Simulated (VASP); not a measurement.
BiW3: relaxation of cell and atoms with PBE

The system is BiW3.

```
Bi W
1.0
     4.16458    0.00000    0.00000
     0.00000    4.16458    0.00000
     0.00000    0.00000    4.16458
Bi W
1 3
Direct
  0.00000 0.00000 0.00000
  0.00000 0.50000 0.50000
  0.50000 0.00000 0.50000
  0.50000 0.50000 0.00000
```

```yaml
Program: VASP 6.6.1
Task: relaxation of cell and atoms
Functional: PBE
Potentials_or_basis: VASP PAW PBE potentials, release 64 (Bi_d, W_sv)
Cutoff: 600 eV
k_mesh: 12 × 12 × 12
Occupations: gaussian, width 0.1 eV
Spin: no spin polarisation
Dipole_correction: no
Further_INCAR_settings: ALGO = Fast; EDIFF = 1e-06; IBRION = 2; EDIFFG = -0.01; NSW = 100; ISIF = 3
```

| Item | Value |
| --- | --- |
| Relaxed volume | 18.12 Å³/atom |
| Relaxed cell | a = 4.170 Å, b = 4.170 Å, c = 4.170 Å, α = 90.00°, β = 90.00°, γ = 90.00° |
| Space group after relaxing (to 0.1 Å) | Pm-3m (No. 221) |
| Energy gained by relaxing | 0.2 meV/atom |
| Ionic steps | 3 |
| Pressure after relaxing | 0.0 GPa |
| Band gap on the k mesh | zero (an odd number of electrons rules out a gap without spin polarisation) |

The path:
```csv
step,energy change (eV),largest force (eV/Å),pressure (GPa),volume (Å³)
1,0.0000,0.0000,0.76,72.23
2,0.0029,0.0000,-1.75,73.13
3,-0.0006,0.0000,-0.02,72.49
```

Final structure:
```yaml
crystal:
  lattice:
    - [4.16967, 0.00000, 0.00000]
    - [0.00000, 4.16967, 0.00000]
    - [0.00000, 0.00000, 4.16967]
  atoms:
    - { symbol: Bi, position: [0.00000, 0.00000, 0.00000] }
    - { symbol: W, position: [0.00000, 0.50000, 0.50000] }
    - { symbol: W, position: [0.50000, 0.00000, 0.50000] }
    - { symbol: W, position: [0.50000, 0.50000, 0.00000] }
```

Levels at points of the mesh, in eV from the Fermi level:
```
           k point  band 26  band 27  band 28  band 29  band 30  band 31
(0.00, 0.00, 0.00)    -2.47    -2.47     0.12     0.12     0.12     0.48
(0.50, 0.00, 0.00)    -1.52    -1.52    -0.96    -0.42    -0.04     0.08
(0.50, 0.50, 0.00)    -1.37    -1.37    -0.71    -0.24    -0.18    -0.18
(0.50, 0.50, 0.50)    -1.63    -1.63    -0.37    -0.03    -0.03    -0.03
```

It took 13 min on 1 thread of Intel(R) Xeon(R) 6975P-C (Granite Rapids), with other jobs on the host, peak memory 0.37 GiB.

Caveat: spin-orbit coupling is left out, which moves the levels of the heavy elements.
